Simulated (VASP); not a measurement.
Here is a VASP 6.6.1 calculation.

File INCAR:

```
SYSTEM = AlAs
ALGO = Normal
EDIFF = 1E-6
ENCUT = 500
GGA = PS
GGA_COMPAT = .FALSE.
ISIF = 2
ISMEAR = 0
LASPH = .TRUE.
LCHARG = .TRUE.
LELF = .TRUE.
LREAL = .FALSE.
LVHAR = .TRUE.
LWAVE = .FALSE.
NBANDS = 11
NELM = 120
PREC = Accurate
SIGMA = 0.02
```

KPOINTS

```
k-points
0
G
  12 12 12
  0 0 0
```

Contents of POSCAR:

```
AlAs
1.0
    0.0000000000      2.8373087723      2.8373087723
    2.8373087723      0.0000000000      2.8373087723
    2.8373087723      2.8373087723      0.0000000000
Al As
1 1
Direct
    0.0000000000      0.0000000000      0.0000000000
    0.2500000000      0.2500000000      0.2500000000
```

Potentials or basis: VASP PAW PBE potentials, release 64 (Al, As).

The run is started by

```sh
$ cat potpaw_PBE.64/Al/POTCAR potpaw_PBE.64/As/POTCAR > POTCAR
$ mpirun -np 1 vasp_std > vasp.out
```

Task: Estimate the band gap on the k mesh.

Result: 1.33 eV (least direct gap 1.92 eV).

Task: Estimate the pressure.

Result: 0.3 GPa.

Caveat: the PAW data sets were made with another functional, which shifts forces and pressure a little. A k mesh can miss the band edges.

The PBEsol single point behind this (2 atoms in its input) took 25 s of wall time on one MPI rank of AMD EPYC 7R13 (Zen 3). The host was shared, so the time is rough.
